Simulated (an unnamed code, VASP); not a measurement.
# One calculation of CdS, two programs

```xyz
4
Lattice="4.3185 0.0000 0.0000 -2.1593 3.7400 0.0000 0.0000 0.0000 5.6308" Properties=species:S:1:pos:R:3 pbc="T T T"
Cd    0.0000    2.4933    1.4077
Cd    2.1593    1.2467    4.2231
S     2.1593    1.2467    1.4077
S     0.0000    2.4933    4.2231
```

Alike in both runs: task single point; functional r2SCAN; k mesh 6 × 6 × 4; no spin polarisation.

```csv
,VASP,unnamed code
version,VASP 6.6.1,unnamed code
potentials or method,"VASP PAW PBE potentials, release 64 (Cd, S)","plane waves, PAW"
plane-wave cutoff (eV),520,500
occupations,"gaussian, width 0.01 eV",fixed
valence electrons in the cell,36,52
```

|  | VASP | unnamed code | unnamed code less VASP |
| --- | --- | --- | --- |
| gap on the k mesh at the Fermi level (eV) | 1.52 | 1.54 | +0.022 |
| pressure (GPa) | 5.1 | 4.6 | -0.49 |
| traceless stress, the component that is largest in VASP (GPa) | -0.80 | -0.75 | +0.054 |

VASP's potentials were made for PBE, not for r2SCAN. VASP's potentials hold 36 valence electrons a cell and the unnamed code's 52, so a difference there can come from the potentials and not from the codes.

Run times:

- unnamed code: 4.8 s of wall time on 2 threads of an Arm Neoverse V1, started by `dft run input.yaml --threads 2 --pin off --max-ram 2764MiB --backend cpu --events-out ev --progress --plain --runs-dir out`.

Each time is that of a single run on a host shared with other jobs, which can slow it. A time includes anything else that the run computed. The unnamed code was a development build.
